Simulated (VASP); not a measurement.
# C (P6_3/mmc) in VASP: G0W0 quasiparticle levels with LDA

Aim: the G0W0 quasiparticle levels of C with LDA.

Program: VASP 6.6.1. These are calculated values, not measurements. Logs are shortened: lines on timing, memory, paths and dates and some standing lists are left out, and cuts for length are marked.

### Step 1. The cell of the first run

It takes space group P6_3/mmc (No. 194, hexagonal). The conventional cell has a = 2.503 Å, b = 2.503 Å, c = 4.169 Å, α = 90.00°, β = 90.00°, γ = 120.00°. C (site symmetry 3m) has 4 C at 1.54 to 1.56 Å within 2.0 Å.

### Step 2. G0W0 quasiparticle levels, LDA

Input file POSCAR:

```
C
1.0
    2.5031953710      0.0000000000      0.0000000000
   -1.2515976855      2.1678307819      0.0000000000
    0.0000000000      0.0000000000      4.1688692747
C
4
Direct
    0.3333333333      0.6666666667      0.0002313176
    0.6666666667      0.3333333333      0.5002313176
    0.3333333333      0.6666666667      0.3747686824
    0.6666666667      0.3333333333      0.8747686824
```

Input file INCAR.step1:

```
SYSTEM = C
PREC = Accurate
ENCUT = 500
EDIFF = 1E-8
ISMEAR = 0
SIGMA = 0.01
LREAL = .False.
LASPH = .True.
NELM = 100
ALGO = Normal
LWAVE = .True.
LCHARG = .False.
GGA = CA
```

Input file INCAR.step2:

```
SYSTEM = C
PREC = Accurate
ENCUT = 500
EDIFF = 1E-8
ISMEAR = 0
SIGMA = 0.01
LREAL = .False.
LASPH = .True.
NELM = 1
ALGO = Exact
LWAVE = .True.
LCHARG = .False.
GGA = CA
NBANDS = 67
LOPTICS = .True.
ISTART = 1
```

Input file INCAR.step3:

```
SYSTEM = C
PREC = Accurate
ENCUT = 500
EDIFF = 1E-8
ISMEAR = 0
SIGMA = 0.01
LREAL = .False.
LASPH = .True.
ALGO = EVGW0
LWAVE = .False.
LCHARG = .False.
GGA = CA
NELMGW = 1
NBANDS = 67
ENCUTGW = 60
NOMEGA = 48
PRECFOCK = Fast
ISTART = 1
NBANDSGW = 16
```

Input file KPOINTS:

```
regular mesh
0
Gamma
  6 6 2
  0 0 0
```

Potentials or basis: VASP PAW LDA potentials, release 64 (C_GW).

Launch:

```
$ cat potpaw_LDA.64/C_GW/POTCAR > POTCAR
$ cp INCAR.step1 INCAR
$ mpirun -np 1 vasp_std > vasp.out
$ cp INCAR.step2 INCAR
$ mpirun -np 1 vasp_std > vasp.out
$ cp INCAR.step3 INCAR
$ mpirun -np 1 vasp_std > vasp.out
```

OUTCAR:

```text
SYSTEM = C
   PREC = Accurate
   ENCUT = 500
   EDIFF = 1E-8
   ISMEAR = 0
   LREAL = .False.
   LASPH = .True.
   GGA = CA
   NELMGW = 1
   ENCUTGW = 60
   PRECFOCK = Fast
   ISTART = 1

 ion  position               nearest neighbor table
   1  0.333  0.667  0.000-   4 1.54   4 1.54   4 1.54   3 1.56
   2  0.667  0.333  0.500-   3 1.54   3 1.54   3 1.54   4 1.56
   3  0.333  0.667  0.375-   2 1.54   2 1.54   2 1.54   1 1.56
   4  0.667  0.333  0.875-   1 1.54   1 1.54   1 1.54   2 1.56

  LATTYP: Found a hexagonal cell.
 ALAT       =     2.5031953710
 C/A-ratio  =     1.6654190572

  Lattice vectors:

 A1 = (   2.5031953710,   0.0000000000,   0.0000000000)
 A2 = (  -1.2515976855,   2.1678307819,   0.0000000000)
 A3 = (   0.0000000000,   0.0000000000,   4.1688692747)

Analysis of symmetry for initial positions (statically):
=====================================================================
 Subroutine PRICEL returns:
 Original cell was already a primitive cell.

 Routine SETGRP: Setting up the symmetry group for a
 hexagonal supercell.

 Subroutine GETGRP returns: Found 24 space group operations
 (whereof  6 operations were pure point group operations)
 out of a pool of 24 trial point group operations.

The static configuration has the point symmetry C_3v.
 The point group associated with its full space group is D_6h.

Analysis of symmetry for dynamics (positions and initial velocities):
=====================================================================
 Subroutine PRICEL returns:
 Original cell was already a primitive cell.

 Routine SETGRP: Setting up the symmetry group for a
 hexagonal supercell.

 Subroutine GETGRP returns: Found 24 space group operations
 (whereof  6 operations were pure point group operations)
 out of a pool of 24 trial point group operations.

The dynamic configuration has the point symmetry C_3v.
 The point group associated with its full space group is D_6h.

 Subroutine INISYM returns: Found 24 space group operations
 (whereof  6 operations are pure point group operations),
 and found     1 'primitive' translations

----------------------------------------------------------------------------------------

                                     Primitive cell

  volume of cell :      22.6224

  direct lattice vectors                    reciprocal lattice vectors
     2.503195371  0.000000000  0.000000000     0.399489393  0.230645309  0.000000000
    -1.251597685  2.167830782  0.000000000     0.000000000  0.461290617  0.000000000
     0.000000000  0.000000000  4.168869275     0.000000000  0.000000000  0.239873197

  length of vectors
     2.503195371  2.503195371  4.168869275     0.461290617  0.461290617  0.239873197

  position of ions in fractional coordinates (direct lattice)
     0.333333333  0.666666667  0.000231318
     0.666666667  0.333333333  0.500231318
     0.333333333  0.666666667  0.374768682
     0.666666667  0.333333333  0.874768682

  ion indices of the primitive-cell ions
   primitive index   ion index
                 1           1
                 2           2
                 3           3
                 4           4

----------------------------------------------------------------------------------------

 KPOINTS: regular mesh

Automatic generation of k-mesh.
 Grid dimensions read from file:
 generate k-points for:    6    6    2

 Generating k-lattice:

  Cartesian coordinates                     Fractional coordinates (reciprocal lattice)
     0.066581566  0.038440885  0.000000000     0.166666667  0.000000000  0.000000000
     0.000000000  0.076881770  0.000000000     0.000000000  0.166666667  0.000000000
     0.000000000  0.000000000  0.119936598     0.000000000  0.000000000  0.500000000

  Length of vectors
     0.076881770  0.076881770  0.119936598

  Shift w.r.t. Gamma in fractional coordinates (k-lattice)
     0.000000000  0.000000000  0.000000000

 Subroutine IBZKPT returns following result:
 ===========================================

 Found     14 irreducible k-points:

 Following reciprocal coordinates:
            Coordinates               Weight
  0.000000  0.000000  0.000000      1.000000
  0.166667 -0.000000  0.000000      6.000000
  0.333333 -0.000000  0.000000      6.000000
  0.500000 -0.000000  0.000000      3.000000
  0.166667  0.166667  0.000000      6.000000
  0.333333  0.166667  0.000000     12.000000
  0.333333  0.333333  0.000000      2.000000
  0.000000  0.000000  0.500000      1.000000
  0.166667 -0.000000  0.500000      6.000000
  0.333333 -0.000000  0.500000      6.000000
  0.500000 -0.000000  0.500000      3.000000
  0.166667  0.166667  0.500000      6.000000
  0.333333  0.166667  0.500000     12.000000
  0.333333  0.333333  0.500000      2.000000
   k-points           NKPTS =     14   k-points in BZ     NKDIM =     72   number of bands    NBANDS=     67
   number of dos      NEDOS =    301   number of ions     NIONS =      4
   total plane-waves  NPLWV =   9720
   dimension x,y,z NGX =    18 NGY =   18 NGZ =   30
   dimension x,y,z NGXF=    36 NGYF=   36 NGZF=   60
   ions per type =               4
   NGX,Y,Z   is equivalent  to a cutoff of  11.95, 11.95, 11.96 a.u.
   NGXF,Y,Z  is equivalent  to a cutoff of  23.91, 23.91, 23.93 a.u.
 SYSTEM =  C
   PREC   = accura    normal or accurate (medium, high low for compatibility)
   ISTART =      1    job   : 0-new  1-cont  2-samecut
   ICHARG =      0    charge: 1-file 2-atom 10-const
   ISPIN  =      1    spin polarized calculation?
   LNONCOLLINEAR =      F non collinear calculations
   LSORBIT =      F    spin-orbit coupling
   LASPH  =      T    aspherical Exc in radial PAW
   ENCUT  =  500.0 eV  36.75 Ry    6.06 a.u.   4.56  4.56  7.60*2*pi/ulx,y,z
   NELM   =     60;   NELMIN=  2; NELMDL=  0     # of ELM steps
   EDIFF  = 0.1E-07   stopping-criterion for ELM
   LREAL  =      F    real-space projection
   EDIFFG = 0.1E-06   stopping-criterion for IOM
   NSW    =      0    number of steps for IOM
   IBRION =     -1    ionic relax: 0-MD 1-quasi-New 2-CG
   NFREE  =      0    steps in history (QN), initial steepest desc. (CG)
   ISIF   =      0    stress and relaxation
   ISYM   =      3    0-nonsym 1-usesym 2-fastsym
   POTIM  = 0.5000    time-step for ionic-motion
   TEBEG  =    0.0;   TEEND  =   0.0 temperature during run
   PSTRESS=    0.0 pullay stress
   NELECT =      16.0000    total number of electrons
   NUPDOWN=      -1.0000    fix difference up-down
   EMIN   =  10.00;   EMAX   =-10.00  energy-range for DOS
   EFERMI =   0.00;   METHOD = LEGACY
   ISMEAR =     0;   SIGMA  =   0.01  broadening in eV -4-tet -1-fermi 0-gaus
   EFERMI_NEDOS =   21; number of points for ismear=-14 and -15
   IALGO  =     38    algorithm
   IMIX   =      4    mixing-type and parameters
     AMIX     =   0.40;   BMIX     =  1.00
     AMIX_MAG =   1.60;   BMIX_MAG =  1.00
  volume/ion in A,a.u.               =       5.66        38.17
  Fermi-wavevector in a.u.,A,eV,Ry     =   1.458597  2.756349 28.946471  2.127506
  Thomas-Fermi vector in A             =   2.575263
   LORBIT       =      0    0 simple, 1 ext, 2 COOP (PROOUT), +10 PAW based schemes
   GGA     = CA    functional components
   LHFCALC =     T    Hartree Fock is set to
   PRECFOCK=fast      Normal, Fast or Accurate (Low or Medium for compatibility)
   ENCUT4O =  -1.0   cutoff for four orbital integrals eV
   NKREDX  =     1    reduce k-point grid by
   NKREDY  =     1    reduce k-point grid by
   NKREDZ  =     1    reduce k-point grid by
   AEXX    =    1.0000 exact exchange contribution
   HFSCREEN=    0.0000 screening length (either q_TF or 0.3 A-1)
   HFSCREENC=   0.0000 screening length for correlation (either q_TF or 0.3 A-1)
   ENCUTFOCK=  -1.0 apply spherical cutoff to Coloumb kernel
   IVDW    =     0    specifies the selected vdW correction
   LEPSILON=     F    determine dielectric tensor
   LRPA    =     F    only Hartree local field effects (RPA)
   LRPAFORCE           =     F    calculate RPA forces
   ENCUTGW             =  60.0    cutoff for response function in eV
   ENCUTGWSOFT         =  48.0    soft cutoff for Coulomb kernel in GW response function in eV
   ENCUTLF             =  -1.0    cutoff for local field effects
   NELMGW              =     1    number of iterations in solving QP/BSE equation
   NELMHF              =     1    number of iterations in the inner HF iteration
   NKREDLFX            =     1    NKREDLFY  =   1   NKREDLFZ  =   1
 non-spin polarized calculation
 Gauss-broadening in eV      SIGMA  =   0.01
  energy-cutoff  :      500.00
  volume of cell :       22.62
 maximum number of plane-waves:       592
  NGX = 12; NGY = 12; NGZ = 20
   NGX =  9   NGY =  9   NGZ = 15
 maximum number of plane-waves:        30
 NGX is ok and might be reduce to    10

 QP shifts <psi_nk| G(iteration)W_0 |psi_nk>: iteration 1
 for sc-GW calculations column KS-energies equals QP-energies in previous step
 and V_xc(KS)=  KS-energies - (<T + V_ion + V_H > + <T+V_H+V_ion>^1  + <V_x>^1)

 k-point   1 :       0.0000    0.0000    0.0000
  band No.  KS-energies  QP-energies   sigma(KS)   V_xc(KS)     V^pw_x(r,r')   Z            occupation Imag(sigma)

      1     -11.5703     -12.6424     -16.2064     -14.7967     -25.3646       0.7605       2.0000       1.5391
      2      -5.9275      -6.8806     -16.8658     -15.6111     -24.6247       0.7596       2.0000       0.7822
      3      -3.6174      -4.2640     -15.5213     -14.6713     -21.8405       0.7608       2.0000       0.5248
      4       7.0192       7.0516     -16.5765     -16.6159     -19.8268       0.8229       2.0000       0.1189
      5       7.0192       7.0516     -16.5765     -16.6159     -19.8268       0.8229       2.0000       0.1189
      6       9.6079       9.9089     -16.5091     -16.8713     -19.0667       0.8310       2.0000       0.0935
[... 8 lines left out ...]
     15      24.5304      26.1066     -14.8916     -16.9179      -8.0145       0.7779       0.0000      -0.3195
     16      27.5388      28.4225     -10.6554     -11.7372      -3.9897       0.8169       0.0000      -0.3995

 k-point   2 :       0.1667   -0.0000    0.0000
  band No.  KS-energies  QP-energies   sigma(KS)   V_xc(KS)     V^pw_x(r,r')   Z            occupation Imag(sigma)

      1     -10.8811     -11.9141     -16.2051     -14.8459     -25.1900       0.7600       2.0000       1.4395
      2      -5.3116      -6.2435     -16.8769     -15.6534     -24.4304       0.7617       2.0000       0.7086
      3      -2.9740      -3.6197     -15.6247     -14.7803     -21.7466       0.7646       2.0000       0.4712
      4       4.1790       3.8766     -16.4165     -16.0419     -20.3752       0.8072       2.0000       0.1645
      5       5.8490       5.7727     -16.4304     -16.3372     -19.9307       0.8186       2.0000       0.1338
      6       7.6906       7.7079     -16.7159     -16.7370     -19.9359       0.8240       2.0000       0.1185
[... 8 lines left out ...]
     15      25.1114      26.2366     -11.1866     -12.5433      -5.4168       0.8294       0.0000      -0.2494
     16      25.2511      27.0933     -14.6991     -17.0711      -7.7115       0.7766       0.0000      -0.3535

 k-point   3 :       0.3333   -0.0000    0.0000
  band No.  KS-energies  QP-energies   sigma(KS)   V_xc(KS)     V^pw_x(r,r')   Z            occupation Imag(sigma)

      1      -8.8537      -9.7980     -16.2581     -15.0131     -24.6979       0.7585       2.0000       1.1500
      2      -3.4921      -4.3545     -16.9273     -15.7927     -23.8702       0.7602       2.0000       0.5243
      3      -1.6192      -2.3431     -16.4401     -15.4976     -22.4892       0.7680       2.0000       0.3912
      4      -0.2100      -0.7261     -15.6464     -14.9856     -20.6815       0.7812       2.0000       0.2922
      5       3.5084       3.0652     -16.8089     -16.2559     -21.3295       0.8013       2.0000       0.1921
      6       4.2469       4.0334     -16.3554     -16.0911     -20.3133       0.8079       2.0000       0.1605
[... 194 lines left out ...]
      1      -5.3629      -6.2149     -16.5018     -15.3783     -23.9275       0.7584       2.0000       0.7141
      2      -5.3629      -6.2149     -16.5018     -15.3783     -23.9275       0.7584       2.0000       0.7141
      3      -1.2504      -1.9454     -16.4325     -15.5316     -22.3172       0.7714       2.0000       0.3645
      4      -1.2504      -1.9454     -16.4325     -15.5316     -22.3172       0.7714       2.0000       0.3645
      5       2.9022       2.5362     -16.0601     -15.6042     -20.2791       0.8028       2.0000       0.1886
      6       2.9022       2.5362     -16.0601     -15.6042     -20.2791       0.8028       2.0000       0.1886
[... 8 lines left out ...]
     15      25.1343      27.3805     -13.6885     -16.5486      -6.8470       0.7854       0.0000      -0.3421
     16      25.1343      27.3805     -13.6885     -16.5486      -6.8470       0.7854       0.0000      -0.3421

 k-point  14 :       0.3333    0.3333    0.5000
  band No.  KS-energies  QP-energies   sigma(KS)   V_xc(KS)     V^pw_x(r,r')   Z            occupation Imag(sigma)

      1      -3.2901      -4.1555     -17.0026     -15.8647     -23.9543       0.7605       2.0000       0.5297
      2      -3.2901      -4.1555     -17.0026     -15.8647     -23.9543       0.7605       2.0000       0.5297
      3      -2.3129      -3.0337     -16.4460     -15.5050     -22.7054       0.7660       2.0000       0.4267
      4      -2.3129      -3.0337     -16.4460     -15.5050     -22.7054       0.7660       2.0000       0.4267
      5       0.4941       0.0118     -15.4651     -14.8542     -20.1753       0.7894       2.0000       0.2572
      6       0.4941       0.0118     -15.4651     -14.8542     -20.1753       0.7894       2.0000       0.2572
[... 8 lines left out ...]
     15      25.4299      27.7514     -14.0373     -17.0181      -7.0366       0.7788       0.0000      -0.3619
     16      25.4299      27.7514     -14.0373     -17.0181      -7.0366       0.7788       0.0000      -0.3619
```

Run time: 2.2 min. Hardware: 1 thread of Intel Xeon 8259CL, shared host; peak memory 0.25 GiB.

What came out:

```yaml
Band_gap_on_the_k_mesh_mean-field_level: 3.11 eV, indirect (least direct gap 4.94 eV)
Quasiparticle_gap: 3.85 eV
Least_direct_quasiparticle_gap: 6.31 eV
```

Caveat: the k points lie up to 0.75 Å⁻¹ apart; bands, screening cutoff and mesh are small and nothing is extrapolated, so the quasiparticle values aren't converged.
